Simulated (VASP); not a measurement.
Si:

```
CELL_PARAMETERS angstrom
10.86200 0.00000 0.00000
0.00000 10.86200 0.00000
0.00000 0.00000 10.86200
ATOMIC_POSITIONS crystal
Si 0.00000 0.00000 0.00000
Si 0.00000 0.25000 0.25000
Si 0.25000 0.00000 0.25000
Si 0.25000 0.25000 0.00000
Si 0.12500 0.12500 0.12500
Si 0.12500 0.37500 0.37500
Si 0.37500 0.12500 0.37500
Si 0.37500 0.37500 0.12500
Si 0.00000 0.00000 0.50000
Si 0.00000 0.25000 0.75000
Si 0.25000 0.00000 0.75000
Si 0.25000 0.25000 0.50000
Si 0.12500 0.12500 0.62500
Si 0.12500 0.37500 0.87500
Si 0.37500 0.12500 0.87500
Si 0.37500 0.37500 0.62500
Si 0.00000 0.50000 0.00000
Si 0.00000 0.75000 0.25000
Si 0.25000 0.50000 0.25000
Si 0.25000 0.75000 0.00000
Si 0.12500 0.62500 0.12500
Si 0.12500 0.87500 0.37500
Si 0.37500 0.62500 0.37500
Si 0.37500 0.87500 0.12500
Si 0.00000 0.50000 0.50000
Si 0.00000 0.75000 0.75000
Si 0.25000 0.50000 0.75000
Si 0.25000 0.75000 0.50000
Si 0.12500 0.62500 0.62500
Si 0.12500 0.87500 0.87500
Si 0.37500 0.62500 0.87500
Si 0.37500 0.87500 0.62500
Si 0.50000 0.00000 0.00000
Si 0.50000 0.25000 0.25000
Si 0.75000 0.00000 0.25000
Si 0.75000 0.25000 0.00000
Si 0.62500 0.12500 0.12500
Si 0.62500 0.37500 0.37500
Si 0.87500 0.12500 0.37500
Si 0.87500 0.37500 0.12500
Si 0.50000 0.00000 0.50000
Si 0.50000 0.25000 0.75000
Si 0.75000 0.00000 0.75000
Si 0.75000 0.25000 0.50000
Si 0.62500 0.12500 0.62500
Si 0.62500 0.37500 0.87500
Si 0.87500 0.12500 0.87500
Si 0.87500 0.37500 0.62500
Si 0.50000 0.50000 0.00000
Si 0.50000 0.75000 0.25000
Si 0.75000 0.50000 0.25000
Si 0.75000 0.75000 0.00000
Si 0.62500 0.62500 0.12500
Si 0.62500 0.87500 0.37500
Si 0.87500 0.62500 0.37500
Si 0.87500 0.87500 0.12500
Si 0.50000 0.50000 0.50000
Si 0.50000 0.75000 0.75000
Si 0.75000 0.50000 0.75000
Si 0.75000 0.75000 0.50000
Si 0.62500 0.62500 0.62500
Si 0.62500 0.87500 0.87500
Si 0.87500 0.62500 0.87500
Si 0.87500 0.87500 0.62500
```

Base run:

| Quantity | Value |
| --- | --- |
| Program | VASP 6.6.1 |
| Functional | PBE |
| Potentials or basis | VASP PAW PBE potentials, release 64 (Si) |
| Cutoff | 520 eV |
| k mesh | 2 × 2 × 2, shifted |
| Occupations | gaussian, width 0.01 eV |
| Spin | no spin polarisation |

Its results: band gap on the k mesh 1.18 eV; pressure 1.9 GPa.

Problem. The run is repeated on the same cell with these changes: functional from PBE to r2SCAN. What comes out?

Solution. Band gap on the k mesh 1.42 eV; pressure 0.5 GPa.

Caveats: the PAW data sets were made with another functional, which shifts forces and pressure a little (at least some runs).

A k mesh can miss the band edges.

Timing: of two timed runs behind this (inputs of 64 atoms), the shorter took 37 s of wall time and the longer 2.3 min, on one NVIDIA H100 GPU, with one MPI rank of Intel Xeon 8481C. Launch command: `mpirun -np 1 vasp_std > vasp.out`. The hosts were shared with other jobs.
